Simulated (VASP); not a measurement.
# Ba4Ti5O12 in VASP: settings compared

The runs below take Ba4Ti5O12 through single point, with PBEsol, LDA.

All numbers are computed with VASP 6.6.1; they aren't measurements. Logs are shortened: lines on timing, memory, paths and dates and some standing lists are left out, and cuts for length are marked.

## 1. The cell of the first run

The cell holds a slab with vacuum, 21 atoms: a = 5.614 Å, b = 5.614 Å, c = 24.168 Å, α = 90.00°, β = 90.00°, γ = 120.00°.

## 2. Single point, PBEsol

File INCAR:

```
SYSTEM = Ba4Ti5O12
PREC = Accurate
ENCUT = 520
EDIFF = 1E-7
ISMEAR = 0
SIGMA = 0.05
LREAL = Auto
LASPH = .TRUE.
NELM = 60
ALGO = Normal
ISIF = 2
LWAVE = .FALSE.
LCHARG = .FALSE.
LDIPOL = .TRUE.
IDIPOL = 3
DIPOL = 0.5 0.5 0.500
GGA = PS
NBANDS = 102
EFIELD = -0.6
```

File KPOINTS:

```
Automatic mesh
0
G
  6 6 1
  0 0 0
```

File POSCAR:

```
Ba4Ti5O12
1.0
    5.6142431383      0.0000000000      0.0000000000
   -2.8071215691      4.8620771808      0.0000000000
    0.0000000000      0.0000000000     24.1680206538
Ti Ba O
5 4 12
Direct
    0.6666666667      0.3333333333      0.3103274409
    0.3333333333      0.6666666667      0.4051637204
    0.0000000000      0.0000000000      0.5000000000
    0.6666666667      0.3333333333      0.5948362796
    0.3333333333      0.6666666667      0.6896725591
    0.0000000000      0.0000000000      0.3577455806
    0.6666666667      0.3333333333      0.4525818602
    0.3333333333      0.6666666667      0.5474181398
    0.0000000000      0.0000000000      0.6422544194
    0.5000000000      0.5000000000      0.3577455806
    0.5000000000      0.0000000000      0.3577455806
    0.0000000000      0.5000000000      0.3577455806
    0.1666666667      0.8333333333      0.4525818602
    0.1666666667      0.3333333333      0.4525818602
    0.6666666667      0.8333333333      0.4525818602
    0.8333333333      0.1666666667      0.5474181398
    0.8333333333      0.6666666667      0.5474181398
    0.3333333333      0.1666666667      0.5474181398
    0.5000000000      0.5000000000      0.6422544194
    0.5000000000      0.0000000000      0.6422544194
    0.0000000000      0.5000000000      0.6422544194
```

Potentials or basis: VASP PAW PBE potentials, release 64 (Ti_sv, Ba_sv, O).

On the command line:

```console
cat potpaw_PBE.64/Ti_sv/POTCAR potpaw_PBE.64/Ba_sv/POTCAR potpaw_PBE.64/O/POTCAR > POTCAR
mpirun -np 1 vasp_std > vasp.out
```

OUTCAR:

```text
SYSTEM = Ba4Ti5O12
   PREC = Accurate
   ENCUT = 520
   EDIFF = 1E-7
   ISMEAR = 0
   LREAL = Auto
   LASPH = .TRUE.
   NELM = 60
   ISIF = 2
   GGA = PS

 ion  position               nearest neighbor table
   1  0.667  0.333  0.310-  11 1.98  12 1.98  10 1.98   7 3.44   6 3.44   6 3.44   6 3.44
   2  0.333  0.667  0.405-  13 1.98  11 1.98  12 1.98  10 1.98  14 1.98  15 1.98   6 3.44   7 3.44
                             7 3.44   6 3.44   6 3.44   7 3.44   8 3.44
   3  0.000  0.000  0.500-  14 1.98  17 1.98  15 1.98  18 1.98  13 1.98  16 1.98   7 3.44   8 3.44
                             8 3.44   7 3.44   7 3.44   8 3.44   6 3.44   9 3.44
   4  0.667  0.333  0.595-  16 1.98  20 1.98  21 1.98  19 1.98  17 1.98  18 1.98   9 3.44   8 3.44
                             8 3.44   9 3.44   9 3.44   8 3.44   7 3.44
   5  0.333  0.667  0.690-  20 1.98  21 1.98  19 1.98   8 3.44   9 3.44   9 3.44   9 3.44
   6  0.000  0.000  0.358-  12 2.81  12 2.81  11 2.81  11 2.81  10 2.81  10 2.81  14 2.81  15 2.81
                            13 2.81   1 3.44   1 3.44   1 3.44   2 3.44   2 3.44   2 3.44   3 3.44
   7  0.667  0.333  0.453-  15 2.81  15 2.81  14 2.81  14 2.81  13 2.81  13 2.81  16 2.81  11 2.81
                            12 2.81  10 2.81  17 2.81  18 2.81   1 3.44   3 3.44   2 3.44   2 3.44
   8  0.333  0.667  0.547-  18 2.81  18 2.81  17 2.81  17 2.81  16 2.81  16 2.81  13 2.81  20 2.81
                            21 2.81  19 2.81  14 2.81  15 2.81   5 3.44   3 3.44   4 3.44   4 3.44
   9  0.000  0.000  0.642-  21 2.81  21 2.81  20 2.81  20 2.81  19 2.81  19 2.81  17 2.81  18 2.81
                            16 2.81   5 3.44   5 3.44   5 3.44   4 3.44   4 3.44   4 3.44   3 3.44
  10  0.500  0.500  0.358-   1 1.98   2 1.98   6 2.81   6 2.81   7 2.81
  11  0.500  0.000  0.358-   1 1.98   2 1.98   6 2.81   6 2.81   7 2.81
  12  0.000  0.500  0.358-   1 1.98   2 1.98   6 2.81   6 2.81   7 2.81
  13  0.167  0.833  0.453-   2 1.98   3 1.98   7 2.81   7 2.81   8 2.81   6 2.81
  14  0.167  0.333  0.453-   3 1.98   2 1.98   7 2.81   7 2.81   6 2.81   8 2.81
  15  0.667  0.833  0.453-   3 1.98   2 1.98   7 2.81   7 2.81   6 2.81   8 2.81
  16  0.833  0.167  0.547-   4 1.98   3 1.98   8 2.81   8 2.81   7 2.81   9 2.81
  17  0.833  0.667  0.547-   3 1.98   4 1.98   8 2.81   8 2.81   9 2.81   7 2.81
  18  0.333  0.167  0.547-   3 1.98   4 1.98   8 2.81   8 2.81   9 2.81   7 2.81
  19  0.500  0.500  0.642-   5 1.98   4 1.98   9 2.81   9 2.81   8 2.81
  20  0.500  0.000  0.642-   5 1.98   4 1.98   9 2.81   9 2.81   8 2.81
  21  0.000  0.500  0.642-   5 1.98   4 1.98   9 2.81   9 2.81   8 2.81

  LATTYP: Found a hexagonal cell.
 ALAT       =     5.6142431383
 C/A-ratio  =     4.3047691485

  Lattice vectors:

 A1 = (   5.6142431383,   0.0000000000,   0.0000000000)
 A2 = (  -2.8071215691,   4.8620771808,   0.0000000000)
 A3 = (   0.0000000000,   0.0000000000,  24.1680206538)

Analysis of symmetry for initial positions (statically):
=====================================================================
 Subroutine PRICEL returns:
 Original cell was already a primitive cell.

 Routine SETGRP: Setting up the symmetry group for a
 hexagonal supercell.

 Subroutine GETGRP returns: Found 12 space group operations
 (whereof 12 operations were pure point group operations)
 out of a pool of 24 trial point group operations.

The static configuration has the point symmetry D_3d.

Analysis of symmetry for dynamics (positions and initial velocities):
=====================================================================
 An external electric field (EFIELD) may reduce the allowed symmetry operations
 Subroutine PRICEL returns:
 Original cell was already a primitive cell.

 Routine SETGRP: Setting up the symmetry group for a
 hexagonal supercell.

 Subroutine GETGRP returns: Found  6 space group operations
 (whereof  6 operations were pure point group operations)
 out of a pool of 24 trial point group operations.

The dynamic configuration has the point symmetry C_3v.

 Subroutine INISYM returns: Found  6 space group operations
 (whereof  6 operations are pure point group operations),
 and found     1 'primitive' translations

----------------------------------------------------------------------------------------

                                     Primitive cell

  volume of cell :     659.7116

  direct lattice vectors                    reciprocal lattice vectors
     5.614243138  0.000000000  0.000000000     0.178118399  0.102836706  0.000000000
    -2.807121569  4.862077181  0.000000000     0.000000000  0.205673411  0.000000000
     0.000000000  0.000000000 24.168020654     0.000000000  0.000000000  0.041376992

  length of vectors
     5.614243138  5.614243138 24.168020654     0.205673411  0.205673411  0.041376992

  position of ions in fractional coordinates (direct lattice)
     0.666666667  0.333333333  0.310327441
[... 67 lines left out ...]
 ===========================================

 Found      7 irreducible k-points:

 Following reciprocal coordinates:
            Coordinates               Weight
  0.000000  0.000000  0.000000      1.000000
  0.166667  0.000000  0.000000      6.000000
  0.333333  0.000000  0.000000      6.000000
  0.500000 -0.000000  0.000000      3.000000
  0.166667  0.166667  0.000000      6.000000
  0.333333  0.166667  0.000000     12.000000
  0.333333  0.333333  0.000000      2.000000
   k-points           NKPTS =      7   k-points in BZ     NKDIM =      7   number of bands    NBANDS=    102
   number of dos      NEDOS =    301   number of ions     NIONS =     21
   total plane-waves  NPLWV = 317520
   dimension x,y,z NGX =    42 NGY =   42 NGZ =  180
   dimension x,y,z NGXF=    84 NGYF=   84 NGZF=  360
   ions per type =               5   4  12
   NGX,Y,Z   is equivalent  to a cutoff of  12.44, 12.44, 12.38 a.u.
   NGXF,Y,Z  is equivalent  to a cutoff of  24.87, 24.87, 24.76 a.u.
 SYSTEM =  Ba4Ti5O12
   PREC   = accura    normal or accurate (medium, high low for compatibility)
   ISTART =      0    job   : 0-new  1-cont  2-samecut
   ICHARG =      2    charge: 1-file 2-atom 10-const
   ISPIN  =      1    spin polarized calculation?
   LNONCOLLINEAR =      F non collinear calculations
   LSORBIT =      F    spin-orbit coupling
   LASPH  =      T    aspherical Exc in radial PAW
   ENCUT  =  520.0 eV  38.22 Ry    6.18 a.u.  10.44 10.44 44.94*2*pi/ulx,y,z
   NELM   =     60;   NELMIN=  2; NELMDL= -5     # of ELM steps
   EDIFF  = 0.1E-06   stopping-criterion for ELM
   LREAL  =      T    real-space projection
   EDIFFG = 0.1E-05   stopping-criterion for IOM
   NSW    =      0    number of steps for IOM
   IBRION =     -1    ionic relax: 0-MD 1-quasi-New 2-CG
   NFREE  =      0    steps in history (QN), initial steepest desc. (CG)
   ISIF   =      2    stress and relaxation
   ISYM   =      2    0-nonsym 1-usesym 2-fastsym
   POTIM  = 0.5000    time-step for ionic-motion
   TEBEG  =    0.0;   TEEND  =   0.0 temperature during run
   PSTRESS=    0.0 pullay stress
   NELECT =     172.0000    total number of electrons
   NUPDOWN=      -1.0000    fix difference up-down
   EMIN   =  10.00;   EMAX   =-10.00  energy-range for DOS
   EFERMI =   0.00;   METHOD = LEGACY
   ISMEAR =     0;   SIGMA  =   0.05  broadening in eV -4-tet -1-fermi 0-gaus
   EFERMI_NEDOS =   21; number of points for ismear=-14 and -15
   IALGO  =     38    algorithm
   IMIX   =      4    mixing-type and parameters
     AMIX     =   0.40;   BMIX     =  1.00
     AMIX_MAG =   1.60;   BMIX_MAG =  1.00
  volume/ion in A,a.u.               =      31.41       212.00
  Fermi-wavevector in a.u.,A,eV,Ry     =   1.045842  1.976356 14.881868  1.093786
  Thomas-Fermi vector in A             =   2.180655
   LORBIT       =      0    0 simple, 1 ext, 2 COOP (PROOUT), +10 PAW based schemes
   GGA     = PS    functional components
   LHFCALC =     F    Hartree Fock is set to
   AEXX    =    0.0000 exact exchange contribution
   IVDW    =     0    specifies the selected vdW correction
   LEPSILON=     F    determine dielectric tensor
   LRPA    =     F    only Hartree local field effects (RPA)
 non-spin polarized calculation
 Gauss-broadening in eV      SIGMA  =   0.05
  energy-cutoff  :      520.00
  volume of cell :      659.71
 maximum number of plane-waves:     17813
 NGX is ok and might be reduce to    42

 dipolmoment           0.000000      0.000000      0.898865 electrons x Angstroem

 number of electron     171.9999985 magnetization

 dipolmoment           0.000000      0.000000     -1.305897 electrons x Angstroem

 Free energy of the ion-electron system (eV)
  ---------------------------------------------------
  ext. energy  EPLUGINS =         0.00000000
  ---------------------------------------------------
  free energy    TOTEN  =      -169.44123775 eV

  energy without entropy =     -169.42005827  energy(sigma->0) =     -169.43064801

 E-fermi :   0.6918     XC(G=0):  -5.8033

 val. band max:        0.6573513327   @ k =   0.1667   0.1667   0.0000
 cond. band min:       0.7158568559   @ k =   0.1667   0.1667   0.0000
 fundamental gap:      0.0585055232
 Fermi energy:         0.6917943705

 k-point     1 :       0.0000    0.0000    0.0000
  band No.  band energies     occupation
      1     -57.6070      2.00000
      2     -57.5618      2.00000
      3     -57.2729      2.00000
      4     -57.2578      2.00000
      5     -57.1931      2.00000
      6     -34.0178      2.00000
[... 696 lines left out ...]
     97       2.0328      0.00000
     98       2.0628      0.00000
 [bands above 98 left out]

------------------------ aborting loop because EDIFF is reached ----------------------------------------

 vacuum level on the upper side and lower side of the slab       (xc-potential included)         2.579        -3.294

  FORCE on cell =-STRESS in cart. coord.  units (eV):
  Direction    XX          YY          ZZ          XY          YZ          ZX
  --------------------------------------------------------------------------------------
  -------------------------------------------------------------------------------------
  Total       -1.8882884     -1.8882884    -13.1060870     -0.0000000      0.0000000      0.0000000
  in kB       -4.5859018     -4.5859018    -31.8294754     -0.0000000      0.0000000      0.0000000
  external PRESSURE =     -13.6670930 kB  Pullay stress =       0.0000000 kB

 VOLUME and BASIS-vectors are now :
 -----------------------------------------------------------------------------
  energy-cutoff  :      520.00
  volume of cell :      659.71
      direct lattice vectors                 reciprocal lattice vectors
     5.614243138  0.000000000  0.000000000     0.178118399  0.102836706  0.000000000
    -2.807121569  4.862077181  0.000000000     0.000000000  0.205673411  0.000000000
     0.000000000  0.000000000 24.168020654     0.000000000  0.000000000  0.041376992

 POSITION                                       TOTAL-FORCE (eV/Angst)
 -----------------------------------------------------------------------------------
      2.80712      1.62069      7.50000        -0.000000     -0.000000      5.633475
     -0.00000      3.24138      9.79201        -0.000000     -0.000000      0.500475
      0.00000      0.00000     12.08401         0.000000     -0.000000     -0.001165
      2.80712      1.62069     14.37602         0.000000     -0.000000     -0.548351
     -0.00000      3.24138     16.66802         0.000000     -0.000000     -5.696672
      0.00000      0.00000      8.64600         0.000000     -0.000000      0.601868
[... 13 lines left out ...]
      2.80712      0.00000     15.52202        -0.000000     -1.480566      2.164236
     -1.40356      2.43104     15.52202         1.282208      0.740283      2.164236
 -----------------------------------------------------------------------------------
    total drift:                                0.000000      0.000000      0.000018

  FREE ENERGIE OF THE ION-ELECTRON SYSTEM (eV)
  ---------------------------------------------------
  free  energy   TOTEN  =      -169.4412377460 eV

  energy  without entropy=     -169.4200582727  energy(sigma->0) =     -169.43064801

 vacuum level on the upper side and lower side of the slab         6.832         1.153
```

It took 18 min on 1 thread of Intel Xeon 6975P-C (Granite Rapids), shared host; peak memory 0.83 GiB.

What came out:

```yaml
Free_energy: -169.4412 eV
Largest_force: 5.697 eV/Å
Band_gap_on_the_k_mesh: zero (bands 86 and 87 overlap by 0.53 eV)
```

Forces on the atoms (eV/Å):
```
Ti   0.000  0.000  5.633
Ti   0.000  0.000  0.500
Ti   0.000  0.000 -0.001
Ti   0.000  0.000 -0.548
Ti   0.000  0.000 -5.697
Ba   0.000  0.000  0.602
Ba   0.000  0.000  0.235
Ba   0.000  0.000 -0.246
Ba   0.000  0.000 -0.697
O    1.298 -0.749 -2.108
O    0.000  1.498 -2.108
O   -1.298 -0.749 -2.108
O   -0.002  0.001 -0.382
O    0.000 -0.003 -0.382
O    0.002  0.001 -0.382
O    0.017 -0.010  0.399
O    0.000  0.020  0.399
O   -0.017 -0.010  0.399
O   -1.282  0.740  2.164
O    0.000 -1.481  2.164
O    1.282  0.740  2.164
```

Caveat: the PAW data sets were made with another functional, which shifts forces and pressure a little; spin-orbit coupling is left out, which moves the levels of the heavy elements; semilocal functionals often make such compounds metallic where correlation or magnetic order opens a gap, which also shifts bond lengths.

## 3. Single point, LDA

File INCAR:

```
SYSTEM = Ba4Ti5O12
  PREC = Accurate
  ENCUT = 520
  EDIFF = 1E-6
  ISMEAR = 0
  SIGMA = 0.05
  LREAL = Auto
  LASPH = .True.
  NELM = 80
  ALGO = Normal
  ISIF = 2
  LWAVE = .False.
  LCHARG = .False.
  LDIPOL = .True.
  IDIPOL = 3
  DIPOL = 0.5 0.5 0.500
  GGA = CA
  NBANDS = 102
```

File KPOINTS:

```
regular mesh
0
Gamma
  6 6 1
  0 0 0
```

POSCAR is that of step 2.

Potentials or basis: VASP PAW LDA potentials, release 64 (Ti_sv, Ba_sv, O).

On the command line:

```console
cat potpaw_LDA.64/Ti_sv/POTCAR potpaw_LDA.64/Ba_sv/POTCAR potpaw_LDA.64/O/POTCAR > POTCAR
mpirun -np 1 vasp_std > vasp.out
```

OUTCAR:

```text
SYSTEM = Ba4Ti5O12
   PREC = Accurate
   ENCUT = 520
   EDIFF = 1E-6
   ISMEAR = 0
   LREAL = Auto
   LASPH = .True.
   NELM = 80
   ISIF = 2
   GGA = CA

 ion  position               nearest neighbor table
   1  0.667  0.333  0.310-  11 1.98  12 1.98  10 1.98   7 3.44   6 3.44   6 3.44   6 3.44
   2  0.333  0.667  0.405-  13 1.98  11 1.98  12 1.98  10 1.98  14 1.98  15 1.98   6 3.44   7 3.44
                             7 3.44   6 3.44   6 3.44   7 3.44   8 3.44
   3  0.000  0.000  0.500-  14 1.98  17 1.98  15 1.98  18 1.98  13 1.98  16 1.98   7 3.44   8 3.44
                             8 3.44   7 3.44   7 3.44   8 3.44   6 3.44   9 3.44
   4  0.667  0.333  0.595-  16 1.98  20 1.98  21 1.98  19 1.98  17 1.98  18 1.98   9 3.44   8 3.44
                             8 3.44   9 3.44   9 3.44   8 3.44   7 3.44
   5  0.333  0.667  0.690-  20 1.98  21 1.98  19 1.98   8 3.44   9 3.44   9 3.44   9 3.44
   6  0.000  0.000  0.358-  12 2.81  12 2.81  11 2.81  11 2.81  10 2.81  10 2.81  14 2.81  15 2.81
                            13 2.81   1 3.44   1 3.44   1 3.44   2 3.44   2 3.44   2 3.44   3 3.44
   7  0.667  0.333  0.453-  15 2.81  15 2.81  14 2.81  14 2.81  13 2.81  13 2.81  16 2.81  11 2.81
                            12 2.81  10 2.81  17 2.81  18 2.81   1 3.44   3 3.44   2 3.44   2 3.44
   8  0.333  0.667  0.547-  18 2.81  18 2.81  17 2.81  17 2.81  16 2.81  16 2.81  13 2.81  20 2.81
                            21 2.81  19 2.81  14 2.81  15 2.81   5 3.44   3 3.44   4 3.44   4 3.44
   9  0.000  0.000  0.642-  21 2.81  21 2.81  20 2.81  20 2.81  19 2.81  19 2.81  17 2.81  18 2.81
[... 942 lines left out ...]
  FORCE on cell =-STRESS in cart. coord.  units (eV):
  Direction    XX          YY          ZZ          XY          YZ          ZX
  --------------------------------------------------------------------------------------
  -------------------------------------------------------------------------------------
  Total       -9.5228386     -9.5228386    -19.0060162     -0.0000000      0.0000000      0.0000000
  in kB      -23.1271893    -23.1271893    -46.1580579     -0.0000000      0.0000000      0.0000000
  external PRESSURE =     -30.8041455 kB  Pullay stress =       0.0000000 kB

 VOLUME and BASIS-vectors are now :
 -----------------------------------------------------------------------------
  energy-cutoff  :      520.00
  volume of cell :      659.71
      direct lattice vectors                 reciprocal lattice vectors
     5.614243138  0.000000000  0.000000000     0.178118399  0.102836706  0.000000000
    -2.807121569  4.862077181  0.000000000     0.000000000  0.205673411  0.000000000
     0.000000000  0.000000000 24.168020654     0.000000000  0.000000000  0.041376992

 POSITION                                       TOTAL-FORCE (eV/Angst)
 -----------------------------------------------------------------------------------
      2.80712      1.62069      7.50000        -0.000000      0.000000      6.100023
     -0.00000      3.24138      9.79201        -0.000000      0.000000      0.547673
      0.00000      0.00000     12.08401        -0.000000      0.000000     -0.000000
      2.80712      1.62069     14.37602         0.000000      0.000000     -0.547673
     -0.00000      3.24138     16.66802        -0.000000      0.000000     -6.100023
      0.00000      0.00000      8.64600         0.000000      0.000000      0.819967
[... 13 lines left out ...]
      2.80712      0.00000     15.52202        -0.000000     -1.520030      2.082291
     -1.40356      2.43104     15.52202         1.316384      0.760015      2.082291
 -----------------------------------------------------------------------------------
    total drift:                                0.000000      0.000000     -0.000000

  FREE ENERGIE OF THE ION-ELECTRON SYSTEM (eV)
  ---------------------------------------------------
  free  energy   TOTEN  =      -177.4534700305 eV

  energy  without entropy=     -177.4315354951  energy(sigma->0) =     -177.44250276

 vacuum level on the upper side and lower side of the slab         4.001         4.001
```

It took 13 min on 1 thread of Intel Xeon 6975P-C (Granite Rapids), shared host; peak memory 0.64 GiB.

Results:

```yaml
Free_energy: -177.4535 eV
Largest_force: 6.100 eV/Å
Band_gap_on_the_k_mesh: zero (bands 86 and 87 overlap by 0.54 eV)
```

Forces on the atoms (eV/Å):
```
Ti   0.000  0.000  6.100
Ti   0.000  0.000  0.548
Ti   0.000  0.000  0.000
Ti   0.000  0.000 -0.548
Ti   0.000  0.000 -6.100
Ba   0.000  0.000  0.820
Ba   0.000  0.000  0.255
Ba   0.000  0.000 -0.255
Ba   0.000  0.000 -0.820
O    1.316 -0.760 -2.082
O    0.000  1.520 -2.082
O   -1.316 -0.760 -2.082
O   -0.009  0.005 -0.400
O    0.000 -0.010 -0.400
O    0.009  0.005 -0.400
O    0.009 -0.005  0.400
O    0.000  0.010  0.400
O   -0.009 -0.005  0.400
O   -1.316  0.760  2.082
O    0.000 -1.520  2.082
O    1.316  0.760  2.082
```

Levels at points of the mesh, in eV from the Fermi level:
```
           k point  band 83  band 84  band 85  band 86  band 87  band 88  band 89  band 90
(0.00, 0.00, 0.00)    -2.39    -2.24    -0.38    -0.36    -0.31    -0.31    -0.05     0.05
(0.50, 0.00, 0.00)    -2.75    -2.34    -0.11     0.07     0.21     0.24     0.34     0.40
```

Caveat: spin-orbit coupling is left out, which moves the levels of the heavy elements; semilocal functionals often make such compounds metallic where correlation or magnetic order opens a gap, which also shifts bond lengths.

The gap in the log of VASP goes by the Fermi energy; the results here count the filled bands.